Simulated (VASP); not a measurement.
# PtS2 in VASP: single point with LDA

Aim: the single point of PtS2 with LDA.

Everything below comes from runs of VASP 6.6.1. Logs are shortened: lines on timing, memory, paths and dates and some standing lists are left out, and cuts for length are marked.

## Step 1: The cell of the first run

The cell holds a sheet with vacuum, 3 atoms: a = 3.560 Å, b = 3.560 Å, c = 16.460 Å, α = 90.00°, β = 90.00°, γ = 120.00°.

## Step 2: Single point, LDA

The input, INCAR:

```
SYSTEM = PtS2
PREC     = Accurate       ! precision mode
ENCUT    = 400            ! plane-wave cutoff, eV
EDIFF    = 1E-6           ! SCF threshold, eV
ISMEAR   = 0              ! smearing method
SIGMA    = 0.03           ! smearing width, eV
LREAL    = .FALSE.        ! projectors in reciprocal space
LASPH    = .TRUE.         ! aspherical terms in the spheres
NELM     = 120            ! most SCF steps
ALGO     = Normal         ! electronic algorithm
ISIF     = 2              ! what is computed and relaxed
LWAVE    = .FALSE.        ! write WAVECAR
LCHARG   = .TRUE.         ! write CHGCAR
LDIPOL   = .TRUE.       
IDIPOL   = 3            
DIPOL    = 0.5 0.5 0.500
LELF     = .TRUE.         ! ELF
LVHAR    = .TRUE.       
LVACPOTAV= .TRUE.       
NBANDS   = 18             ! bands
GGA_COMPAT= .FALSE.      
NELMDL   = -8
```

The input, KPOINTS:

```
regular mesh
0
G
  12 12 1
  0 0 0
```

The input, POSCAR:

```
PtS2
1.0
    3.5600000000      0.0000000000      0.0000000000
   -1.7800000000      3.0830504375      0.0000000000
    0.0000000000      0.0000000000     16.4600000000
S Pt
2 1
Direct
    0.3333330000      0.6666670000      0.4252733900
    0.6666670000      0.3333330000      0.5747266100
    0.0000000000      0.0000000000      0.5000000000
```

Potentials or basis: VASP PAW LDA potentials, release 64 (S, Pt).

Launch:

```console
cat potpaw_LDA.64/S/POTCAR potpaw_LDA.64/Pt/POTCAR > POTCAR
mpirun -np 1 vasp_std > vasp.out
```

OUTCAR:

```text
SYSTEM = PtS2
   PREC = Accurate
   ENCUT = 400
   EDIFF = 1E-6
   ISMEAR = 0
   LREAL = .FALSE.
   LASPH = .TRUE.
   NELM = 120
   ISIF = 2
   NELMDL = -8

 ion  position               nearest neighbor table
   1  0.333  0.667  0.425-   3 2.40   3 2.40   3 2.40
   2  0.667  0.333  0.575-   3 2.40   3 2.40   3 2.40
   3  0.000  0.000  0.500-   1 2.40   2 2.40   2 2.40   1 2.40   2 2.40   1 2.40

  LATTYP: Found a hexagonal cell.
 ALAT       =     3.5600000000
 C/A-ratio  =     4.6235955056

  Lattice vectors:

 A1 = (   3.5600000000,   0.0000000000,   0.0000000000)
 A2 = (  -1.7800000000,   3.0830504375,   0.0000000000)
 A3 = (   0.0000000000,   0.0000000000,  16.4600000000)

Analysis of symmetry for initial positions (statically):
=====================================================================
 Subroutine PRICEL returns:
 Original cell was already a primitive cell.

 Routine SETGRP: Setting up the symmetry group for a
 hexagonal supercell.

 Subroutine GETGRP returns: Found 12 space group operations
 (whereof 12 operations were pure point group operations)
 out of a pool of 24 trial point group operations.

The static configuration has the point symmetry D_3d.

Analysis of symmetry for dynamics (positions and initial velocities):
=====================================================================
 Subroutine PRICEL returns:
 Original cell was already a primitive cell.

 Routine SETGRP: Setting up the symmetry group for a
 hexagonal supercell.

 Subroutine GETGRP returns: Found 12 space group operations
 (whereof 12 operations were pure point group operations)
 out of a pool of 24 trial point group operations.

The dynamic configuration has the point symmetry D_3d.

 Subroutine INISYM returns: Found 12 space group operations
 (whereof 12 operations are pure point group operations),
 and found     1 'primitive' translations

----------------------------------------------------------------------------------------

                                     Primitive cell

  volume of cell :     180.6594

  direct lattice vectors                    reciprocal lattice vectors
     3.560000000  0.000000000  0.000000000     0.280898876  0.162177042  0.000000000
    -1.780000000  3.083050437  0.000000000     0.000000000  0.324354084  0.000000000
     0.000000000  0.000000000 16.460000000     0.000000000  0.000000000  0.060753341

  length of vectors
     3.560000000  3.560000000 16.460000000     0.324354084  0.324354084  0.060753341

  position of ions in fractional coordinates (direct lattice)
     0.333333000  0.666667000  0.425273390
     0.666667000  0.333333000  0.574726610
     0.000000000  0.000000000  0.500000000

  ion indices of the primitive-cell ions
   primitive index   ion index
                 1           1
                 2           2
                 3           3

----------------------------------------------------------------------------------------

 KPOINTS: regular mesh

Automatic generation of k-mesh.
 Grid dimensions read from file:
 generate k-points for:   12   12    1

 Generating k-lattice:

  Cartesian coordinates                     Fractional coordinates (reciprocal lattice)
     0.023408240  0.013514753  0.000000000     0.083333333  0.000000000  0.000000000
     0.000000000  0.027029507  0.000000000     0.000000000  0.083333333  0.000000000
     0.000000000  0.000000000  0.060753341     0.000000000  0.000000000  1.000000000

  Length of vectors
     0.027029507  0.027029507  0.060753341

  Shift w.r.t. Gamma in fractional coordinates (k-lattice)
     0.000000000  0.000000000  0.000000000

 Subroutine IBZKPT returns following result:
 ===========================================

 Found     19 irreducible k-points:

 Following reciprocal coordinates:
            Coordinates               Weight
  0.000000  0.000000  0.000000      1.000000
  0.083333  0.000000  0.000000      6.000000
  0.166667  0.000000  0.000000      6.000000
  0.250000  0.000000  0.000000      6.000000
  0.333333  0.000000  0.000000      6.000000
  0.416667  0.000000  0.000000      6.000000
[... 11 lines left out ...]
  0.333333  0.250000  0.000000     12.000000
  0.333333  0.333333  0.000000      2.000000
   k-points           NKPTS =     19   k-points in BZ     NKDIM =     19   number of bands    NBANDS=     18
   number of dos      NEDOS =    301   number of ions     NIONS =      3
   total plane-waves  NPLWV =  62208
   dimension x,y,z NGX =    24 NGY =   24 NGZ =  108
   dimension x,y,z NGXF=    48 NGYF=   48 NGZF=  216
   ions per type =               2   1
   NGX,Y,Z   is equivalent  to a cutoff of  11.21, 11.21, 10.91 a.u.
   NGXF,Y,Z  is equivalent  to a cutoff of  22.42, 22.42, 21.82 a.u.
 SYSTEM =  PtS2
   PREC   = accura    normal or accurate (medium, high low for compatibility)
   ISTART =      0    job   : 0-new  1-cont  2-samecut
   ICHARG =      2    charge: 1-file 2-atom 10-const
   ISPIN  =      1    spin polarized calculation?
   LNONCOLLINEAR =      F non collinear calculations
   LSORBIT =      F    spin-orbit coupling
   LASPH  =      T    aspherical Exc in radial PAW
   ENCUT  =  400.0 eV  29.40 Ry    5.42 a.u.   5.81  5.81 26.84*2*pi/ulx,y,z
   NELM   =    120;   NELMIN=  2; NELMDL= -8     # of ELM steps
   EDIFF  = 0.1E-05   stopping-criterion for ELM
   LREAL  =      F    real-space projection
   EDIFFG = 0.1E-04   stopping-criterion for IOM
   NSW    =      0    number of steps for IOM
   IBRION =     -1    ionic relax: 0-MD 1-quasi-New 2-CG
   NFREE  =      0    steps in history (QN), initial steepest desc. (CG)
   ISIF   =      2    stress and relaxation
   ISYM   =      2    0-nonsym 1-usesym 2-fastsym
   POTIM  = 0.5000    time-step for ionic-motion
   TEBEG  =    0.0;   TEEND  =   0.0 temperature during run
   PSTRESS=    0.0 pullay stress
   NELECT =      22.0000    total number of electrons
   NUPDOWN=      -1.0000    fix difference up-down
   EMIN   =  10.00;   EMAX   =-10.00  energy-range for DOS
   EFERMI =   0.00;   METHOD = LEGACY
   ISMEAR =     0;   SIGMA  =   0.03  broadening in eV -4-tet -1-fermi 0-gaus
   EFERMI_NEDOS =   21; number of points for ismear=-14 and -15
   IALGO  =     38    algorithm
   IMIX   =      4    mixing-type and parameters
     AMIX     =   0.40;   BMIX     =  1.00
     AMIX_MAG =   1.60;   BMIX_MAG =  1.00
  volume/ion in A,a.u.               =      60.22       406.38
  Fermi-wavevector in a.u.,A,eV,Ry     =   0.811451  1.533420  8.958791  0.658453
  Thomas-Fermi vector in A             =   1.920813
   LORBIT       =      0    0 simple, 1 ext, 2 COOP (PROOUT), +10 PAW based schemes
   GGA     = CA    functional components
   LHFCALC =     F    Hartree Fock is set to
   AEXX    =    0.0000 exact exchange contribution
   IVDW    =     0    specifies the selected vdW correction
   LEPSILON=     F    determine dielectric tensor
   LRPA    =     F    only Hartree local field effects (RPA)
 non-spin polarized calculation
 Gauss-broadening in eV      SIGMA  =   0.03
  energy-cutoff  :      400.00
  volume of cell :      180.66
 maximum number of plane-waves:      3302
 NGX is ok and might be reduce to    24

 dipolmoment           0.000000      0.000000     -0.000000 electrons x Angstroem

 number of electron      21.9999994 magnetization

 dipolmoment           0.000000      0.000000      0.000000 electrons x Angstroem

 Free energy of the ion-electron system (eV)
  ---------------------------------------------------
  ext. energy  EPLUGINS =         0.00000000
  ---------------------------------------------------
  free energy    TOTEN  =       -17.94903338 eV

  energy without entropy =      -17.94903338  energy(sigma->0) =      -17.94903338

 E-fermi :  -2.6276     XC(G=0):  -4.0562

 val. band max:       -2.8111790614   @ k =   0.1667   0.1667   0.0000
 cond. band min:      -1.1086748134   @ k =   0.2500   0.0000   0.0000
 fundamental gap:      1.7025042480
 Fermi energy:        -2.6276040543

 k-point     1 :       0.0000    0.0000    0.0000
  band No.  band energies     occupation
      1     -16.7996      2.00000
      2     -14.5364      2.00000
      3      -8.4217      2.00000
      4      -8.4217      2.00000
      5      -8.0397      2.00000
      6      -5.7151      2.00000
[... 10 lines left out ...]
     17       3.8973      0.00000
     18       5.2506      0.00000

 k-point     2 :       0.0833    0.0000    0.0000
  band No.  band energies     occupation
      1     -16.7122      2.00000
      2     -14.5571      2.00000
      3      -8.4115      2.00000
      4      -8.3675      2.00000
      5      -7.9602      2.00000
      6      -5.8492      2.00000
[... 10 lines left out ...]
     17       4.0493      0.00000
     18       5.2114      0.00000

 k-point     3 :       0.1667    0.0000    0.0000
  band No.  band energies     occupation
      1     -16.4606      2.00000
      2     -14.6142      2.00000
      3      -8.3643      2.00000
      4      -8.2225      2.00000
      5      -7.7356      2.00000
      6      -6.2899      2.00000
[... 10 lines left out ...]
     17       4.4938      0.00000
     18       5.1559      0.00000

 k-point     4 :       0.2500    0.0000    0.0000
  band No.  band energies     occupation
      1     -16.0800      2.00000
      2     -14.6917      2.00000
      3      -8.2814      2.00000
      4      -8.0426      2.00000
      5      -7.4814      2.00000
      6      -6.8812      2.00000
[... 270 lines left out ...]
      4      -7.9599      2.00000
      5      -7.4191      2.00000
      6      -6.5801      2.00000
[... 10 lines left out ...]
     17       6.4987      0.00000
     18       6.7298      0.00000

 k-point    18 :       0.3333    0.2500    0.0000
  band No.  band energies     occupation
      1     -14.9377      2.00000
      2     -14.8474      2.00000
      3      -8.5453      2.00000
      4      -7.9956      2.00000
      5      -7.5233      2.00000
      6      -6.3790      2.00000
[... 10 lines left out ...]
     17       6.4770      0.00000
     18       6.8987      0.00000

 k-point    19 :       0.3333    0.3333    0.0000
  band No.  band energies     occupation
      1     -14.8576      2.00000
      2     -14.8576      2.00000
      3      -8.2159      2.00000
      4      -8.0112      2.00000
      5      -8.0112      2.00000
      6      -6.2803      2.00000
[... 10 lines left out ...]
     17       6.4607      0.00000
     18       6.5609      0.00000

------------------------ aborting loop because EDIFF is reached ----------------------------------------

  FORCE on cell =-STRESS in cart. coord.  units (eV):
  Direction    XX          YY          ZZ          XY          YZ          ZX
  --------------------------------------------------------------------------------------
  -------------------------------------------------------------------------------------
  Total       -2.2337131     -2.2337131     -1.4575228      0.0000000     -0.0000000     -0.0000000
  in kB      -19.8096824    -19.8096824    -12.9260393      0.0000000     -0.0000000     -0.0000000
  external PRESSURE =     -17.5151347 kB  Pullay stress =       0.0000000 kB

 VOLUME and BASIS-vectors are now :
 -----------------------------------------------------------------------------
  energy-cutoff  :      400.00
  volume of cell :      180.66
      direct lattice vectors                 reciprocal lattice vectors
     3.560000000  0.000000000  0.000000000     0.280898876  0.162177042  0.000000000
    -1.780000000  3.083050437  0.000000000     0.000000000  0.324354084  0.000000000
     0.000000000  0.000000000 16.460000000     0.000000000  0.000000000  0.060753341

 POSITION                                       TOTAL-FORCE (eV/Angst)
 -----------------------------------------------------------------------------------
     -0.00000      2.05537      7.00000        -0.000000     -0.000000      0.579804
      1.78000      1.02768      9.46000         0.000000      0.000000     -0.579804
      0.00000      0.00000      8.23000         0.000000      0.000000      0.000000
 -----------------------------------------------------------------------------------
    total drift:                                0.000000      0.000000      0.000000

  FREE ENERGIE OF THE ION-ELECTRON SYSTEM (eV)
  ---------------------------------------------------
  free  energy   TOTEN  =       -17.9490333757 eV

  energy  without entropy=      -17.9490333757  energy(sigma->0) =      -17.94903338

 vacuum level on the upper side and lower side of the slab         3.739         3.739
```

It took 78 s on 1 thread of Intel Xeon (Emerald Rapids), shared host; peak memory 0.21 GiB.

What came out:

* Free energy: -17.9490 eV
* Largest force: 0.580 eV/Å
* Band gap on the k mesh: 1.70 eV (least direct gap 1.86 eV)

Forces on the atoms (eV/Å):
```
S    0.000  0.000  0.580
S    0.000  0.000 -0.580
Pt   0.000  0.000  0.000
```

Caveat: spin-orbit coupling is left out, which moves the levels of the heavy elements.
